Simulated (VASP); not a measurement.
# ZrTaN: single point with PBE

ZrTaN:

```
Zr Ta N
1.0
     3.93441    0.00000    0.00000
     0.00000    3.93441    0.00000
     0.00000    0.00000    6.58689
Zr Ta N
2 2 2
Direct
  0.00000 0.00000 0.00000
  0.50000 0.50000 0.00000
  0.00000 0.50000 0.16800
  0.50000 0.00000 0.83200
  0.00000 0.50000 0.73700
  0.50000 0.00000 0.26300
```

The cell was generated, and may not be a known phase.

```json
{"Program": "VASP 6.6.1", "Task": "single point", "Functional": "PBE", "Potentials or basis": "VASP PAW PBE potentials, release 64 (Zr_sv, Ta_pv, N)", "Cutoff": "600 eV", "k mesh": "4 × 4 × 4", "Occupations": "gaussian, width 0.1 eV", "Spin": "collinear spin", "Starting moments": "[0.0, 0.0, 1.0, 1.0, 0.0, 0.0] μB"}
```

* Pressure: 56.7 GPa
* Largest force: 12.171 eV/Å
* Band gap on the k mesh: zero (filled and empty bands overlap)
* Net moment: 0.00 μB per cell
* Valence electrons inside the program's atomic spheres: Zr 11.33; Ta 9.62; N 3.41

Forces on the atoms (eV/Å):
```
Zr    0.000   0.000   0.000
Zr    0.000   0.000   0.000
Ta    0.000   0.000  12.171
Ta    0.000   0.000 -12.171
N     0.000   0.000   2.168
N     0.000   0.000  -2.168
```

Stress tensor (GPa, compression positive):
```
72.97  0.00  0.00
 0.00 72.97  0.00
 0.00  0.00 24.08
```

Levels at points of the mesh, in eV from the Fermi level:
Spin up:
| k point | band 26 | band 27 | band 28 | band 29 | band 30 | band 31 |
| --- | --- | --- | --- | --- | --- | --- |
| (0.00, 0.00, 0.00) | -0.48 | -0.05 | 0.39 | 0.42 | 0.42 | 0.49 |
| (0.50, 0.00, 0.00) | -0.55 | -0.30 | -0.30 | 0.10 | 0.10 | 1.36 |
| (0.50, 0.50, 0.00) | -0.94 | -0.25 | -0.25 | 0.01 | 0.01 | 0.67 |
| (0.00, 0.00, 0.50) | -0.08 | 0.29 | 0.29 | 0.38 | 0.77 | 0.96 |
| (0.50, 0.00, 0.50) | -0.51 | -0.31 | -0.31 | 0.95 | 0.95 | 1.25 |
| (0.50, 0.50, 0.50) | -0.94 | -0.55 | -0.55 | -0.03 | -0.03 | 0.88 |
Spin down:
```
           k point  band 26  band 27  band 28  band 29  band 30  band 31
(0.00, 0.00, 0.00)    -0.48    -0.05     0.39     0.42     0.42     0.49
(0.50, 0.00, 0.00)    -0.55    -0.30    -0.30     0.10     0.10     1.36
(0.50, 0.50, 0.00)    -0.94    -0.25    -0.25     0.01     0.01     0.67
(0.00, 0.00, 0.50)    -0.08     0.29     0.29     0.38     0.77     0.96
(0.50, 0.00, 0.50)    -0.51    -0.31    -0.31     0.95     0.95     1.25
(0.50, 0.50, 0.50)    -0.94    -0.55    -0.55    -0.03    -0.03     0.88
```

It took 2.8 min on 1 thread of Oxide Virtual Turin-like Processor (shared host), peak memory 0.32 GiB.

Caveat: the k points lie up to 0.40 Å⁻¹ apart; spin-orbit coupling is left out, which moves the levels of the heavy elements; forces of over 1 eV/Å act on the atoms, so gaps and moduli don't describe the material at rest.
